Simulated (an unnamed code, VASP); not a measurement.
One calculation of KBr, two programs

POSCAR

```
KBr
1.0
    0.0000000000      3.3611296499      3.3611296499
    3.3611296499      0.0000000000      3.3611296499
    3.3611296499      3.3611296499      0.0000000000
K Br
1 1
Direct
    0.0000000000      0.0000000000      0.0000000000
    0.5000000000      0.5000000000      0.5000000000
```

File INCAR.step1:

```
SYSTEM = KBr
ALGO = Normal
EDIFF = 1E-5
ENCUT = 520
GGA = PE
ISIF = 2
ISMEAR = -1
LASPH = .TRUE.
LREAL = .FALSE.
LWAVE = .TRUE.
NBANDS = 15
NELM = 60
PREC = Accurate
SIGMA = 0.05
```

Contents of INCAR.step2:

```
SYSTEM = KBr
ALGO = Normal
EDIFF = 1E-6
ENCUT = 520
GGA = PE
HFSCREEN = 0.2079
ISIF = 2
ISMEAR = -1
ISTART = 1
LASPH = .TRUE.
LCHARG = .TRUE.
LELF = .TRUE.
LHFCALC = .TRUE.
LREAL = .FALSE.
LVHAR = .TRUE.
LWAVE = .FALSE.
NBANDS = 15
NELM = 60
PREC = Accurate
PRECFOCK = Normal
SIGMA = 0.05
```

Contents of KPOINTS:

```
k-points
0
G
  4 4 4
  0 0 0
```

Input for the unnamed code:

```yaml
crystal:
  lattice:
    - [0.0, 3.361129649866, 3.361129649866]
    - [3.361129649866, 0.0, 3.361129649866]
    - [3.361129649866, 3.361129649866, 0.0]
  atoms:
    - { symbol: K, position: [0.0, 0.0, 0.0] }
    - { symbol: Br, position: [0.5, 0.5, 0.5] }
kpoints:
  mp_grid: { grid: [4, 4, 4] }
hamiltonian:
  xc: hse06
  pseudopotentials: { kind: paw, source: dft }
scf:
  occupations: { method: fermi_dirac, width: 0.05 }
  convergence: { dr2_threshold: "1e-10 eV" }
  exx: { energy_threshold: "2e-8 eV", singularity: regularized }
output:
  forces: true
  stress: true
  eigenvalues: true
```

Alike in both runs: task single point; functional HSE06; k mesh 4 × 4 × 4; occupations fermi-dirac, width 0.05 eV; no spin polarisation.

```csv
,VASP,unnamed code
version,VASP 6.6.1,unnamed-code development build
potentials or method,"VASP PAW PBE potentials, release 64 (K_sv, Br), cutoff 520 eV",plane waves
valence electrons in the cell,16,26
```

|  | VASP | unnamed code | unnamed code less VASP |
| --- | --- | --- | --- |
| gap on the k mesh at the Fermi level (eV) | 5.44 | 5.45 | +0.002 |

The functional is the same, so the differences come from potentials, cutoffs and numerics. VASP's potentials hold 16 valence electrons a cell and the unnamed code's 26, so a difference there can come from the potentials and not from the codes.

Command: `mpirun -np 1 vasp_std > vasp.out`.
